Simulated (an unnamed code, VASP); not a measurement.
One calculation of Cl, two programs

```
Cl
1.0
     0.00000    3.00833    3.00833
     3.00833    0.00000    3.00833
     3.00833    3.00833    0.00000
Cl
2
Direct
  0.87500 0.87500 0.87500
  0.12500 0.12500 0.12500
```

Change from the starting cell: volume scaled by 0.8, PAW files.

Alike in both runs: task single point; functional PBE; k mesh 11 × 11 × 11; occupations fermi-dirac, width 0.1 eV; no spin polarisation.

|  | VASP | unnamed code |
| --- | --- | --- |
| version | VASP 6.6.1 | unnamed code |
| potentials or method | VASP PAW PBE potentials, release 64 (Cl) | PAW with the unnamed code's default frozen-core files, scalar-relativistic |
| plane-wave cutoff (eV) | 520 | 420 |
| valence electrons in the cell | 14 | 14 |

The unnamed code gave:

| Property | Result |
| --- | --- |
| pressure (GPa) | 6.6 |

Estimate VASP's values.

pressure (GPa): 6.5.

Run times:

- unnamed code: 3.1 s of wall time on 1 thread of an Arm Neoverse V1, started by `dft run input.yaml --threads 1 --pin off --max-ram 2048MiB --backend cpu --events-out ev --progress --plain --runs-dir out`.

Each time is that of a single run on a host shared with other jobs, which can slow it. A run may also have computed things that aren't shown. The unnamed code was a development build. These times show the scale of the cost.
